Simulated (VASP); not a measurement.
**SrHf2O5: single point with PBE**

SrHf2O5:

```xyz
8
Lattice="3.9312 0.0000 0.0000 0.0000 3.9312 0.0000 0.0000 0.0000 5.8426" Properties=species:S:1:pos:R:3 pbc="T T T"
Sr    1.9656    1.9656    2.9213
Hf    1.9656    1.9656    0.0000
Hf    0.0000    0.0000    2.9213
O     1.9656    0.0000    1.6225
O     0.0000    1.9656    1.6225
O     1.9656    0.0000    4.2201
O     0.0000    1.9656    4.2201
O     0.0000    0.0000    0.0000
```

The cell was generated, and may not be a known phase.

- Program: VASP 6.6.1
- Task: single point
- Functional: PBE
- Potentials or basis: VASP PAW PBE potentials, release 64 (Sr_sv, Hf_pv, O)
- Cutoff: 600 eV
- k mesh: 3 × 3 × 2
- Occupations: gaussian, width 0.15 eV
- Spin: no spin polarisation

The pressure is -1.2 GPa. The largest force is 0.044 eV/Å and the band gap on the k mesh is zero (bands 30 and 31 overlap by 0.68 eV).

Forces on the atoms (eV/Å):
```
Sr   0.000  0.000  0.000
Hf   0.000  0.000  0.000
Hf   0.000  0.000  0.000
O    0.000  0.000 -0.044
O    0.000  0.000 -0.044
O    0.000  0.000  0.044
O    0.000  0.000  0.044
O    0.000  0.000  0.000
```

Levels at points of the mesh, in eV from the Fermi level:
```csv
k point,band 27,band 28,band 29,band 30,band 31,band 32,band 33,band 34
"(0.00, 0.00, 0.00)",-1.81,-0.89,-0.41,-0.41,-0.22,-0.16,2.17,2.34
"(0.00, 0.00, 0.50)",-2.18,-1.03,-0.86,-0.73,-0.73,1.53,2.28,3.23
```

It took 26 s on 1 thread of Intel Xeon 8481C, on a shared host, peak memory 0.22 GiB.

Caveat: the k points lie up to 0.54 Å⁻¹ apart, too coarse for converged energies and pressures of a metal; spin-orbit coupling is left out, which moves the levels of the heavy elements.
